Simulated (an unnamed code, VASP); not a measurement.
# CaB in VASP and in the unnamed code

```
Ca B
1.0
     3.95804   -0.03819   -0.02859
     2.03599   -5.96977   -0.03997
     0.04266   -0.02567   -5.94409
Ca B
4 4
Direct
  0.44924 0.10461 0.75620
  0.55457 0.88798 0.25450
  0.72924 0.54848 0.74701
  0.28861 0.45352 0.24473
  0.09818 0.81270 0.93728
  0.90483 0.19609 0.44462
  0.90257 0.19036 0.05797
  0.09311 0.80193 0.55821
```

Alike in both runs: task single point; functional r2SCAN; k mesh 5 × 3 × 3; no spin polarisation.

|  | VASP | unnamed code |
| --- | --- | --- |
| version | VASP 6.6.1 | unnamed code |
| potentials or method | VASP PAW PBE potentials, release 64 (Ca_sv, B) | PAW plane waves |
| plane-wave cutoff (eV) | 550 | 500 |
| occupations | methfessel-paxton of order 1, width 0.0416 eV | cold, width 0.0416 eV |
| valence electrons in the cell | 52 | 52 |

VASP gave:

| Item | Value |
| --- | --- |
| pressure (GPa) | 1.2 |
| rms of the force components (eV/Å) | 1.063 |

**Question.** What did the unnamed code give for the same quantities?

**Answer.** Pressure (GPa): 0.8; rms of the force components (eV/Å): 1.056.

VASP's potentials were made for PBE, not for r2SCAN.

Run times:

- unnamed code: 34 s of wall time on 1 thread of an Intel Xeon Platinum 8375C (Ice Lake), started by `dft run input.yaml --threads 1 --pin off --max-ram 2560MiB --backend cpu --events-out ev --progress --plain --runs-dir out`.

Each time is that of a single run on a host shared with other jobs, which can slow it. A time includes anything else that the run computed. The unnamed code was a development build. These times show the scale of the cost.
